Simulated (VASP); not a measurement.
A run of VASP 6.6.1 is set up as follows.

File INCAR:

```
ALGO = Normal ; EDIFF = 1E-6
ENCUT = 520 ; GGA = RP
ISIF = 2 ; ISMEAR = -1
LASPH = True ; LCHARG = False
LREAL = False ; LWAVE = False
NBANDS = 26 ; NELM = 80
PREC = Accurate ; SIGMA = 0.1
```

The input KPOINTS:

```
k-points
0
Gamma
  14 14 4
```

POSCAR

```
Co
1.0
    2.4685944098      0.0000000000      0.0000000000
   -1.2342972049      2.1378654706      0.0000000000
    0.0000000000      0.0000000000      8.0351569248
Co
4
Direct
    0.0000000000      1.0000000000      0.0000000000
    0.0000000000      1.0000000000      0.5000000000
    0.3333333333      0.6666666667      0.2500000000
    0.6666666667      0.3333333333      0.7500000000
```

Potentials or basis: VASP PAW PBE potentials, release 64 (Co).

Launch:

```sh
$ cat potpaw_PBE.64/Co/POTCAR > POTCAR
$ mpirun -np 1 vasp_std > vasp.out
```

What does it give for the pressure?

-0.6 GPa.

Estimate the band gap on the k mesh.

zero (bands 18 and 19 overlap by 1.13 eV).

Caveat: the PAW data sets were made with another functional, which shifts forces and pressure a little; the run has no spin polarisation. Spin polarisation is off, so any magnetic state and its effect on volume and gap are missing.

Timing: the RPBE single point behind this (4 atoms in its input) took 96 s of wall time on one MPI rank of Intel Xeon 8259CL. The host was shared with other jobs, which can slow a run.
